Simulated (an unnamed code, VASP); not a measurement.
## Two plane-wave programs on GaN

```xyz
2
Lattice="3.1754 0.0000 0.0000 -1.5877 2.7500 0.0000 0.0000 0.0000 21.3200" Properties=species:S:1:pos:R:3 pbc="T T T"
Ga    0.0000    0.0000   13.7978
N     0.0000    1.8333   13.8132
```

Alike in both runs: task single point; functional r2SCAN; dispersion rVV10; k mesh 12 × 12 × 1; occupations gaussian, width 0.04 eV; no spin polarisation.

|  | VASP | unnamed code |
| --- | --- | --- |
| version | VASP 6.6.1 | unnamed code |
| potentials or method | VASP PAW PBE potentials, release 64 (Ga_d, N), cutoff 580 eV | scalar-relativistic, plane waves, PAW |
| valence electrons in the cell | 18 | 18 |

The unnamed code gave:

```
gap on the k mesh at the Fermi level (eV) : 2.75
least direct gap on the mesh (eV)         : 2.91
rms of the force components (eV/Å)        : 0.036
```

What did VASP give for the same quantities?

gap on the k mesh at the Fermi level (eV): 2.75; least direct gap on the mesh (eV): 2.90; rms of the force components (eV/Å): 0.033.

VASP's potentials were made for PBE, not for r2SCAN. Atom by atom the forces differ by 0.002 eV/Å (rms over components). The unnamed code's warnings: xc potential rough in thin density.

Run times:

- unnamed code: 16 s of wall time on 2 threads of an AMD EPYC 7R43 (Zen 3), started by `dft run input.yaml --threads 2 --pin off --max-ram 5120MiB --backend cpu --events-out ev --progress --plain --runs-dir out`.

Each run was timed once on a shared host, so it is rough. A time includes anything else that the run computed. The unnamed code was a development build. These times show the scale of the cost.
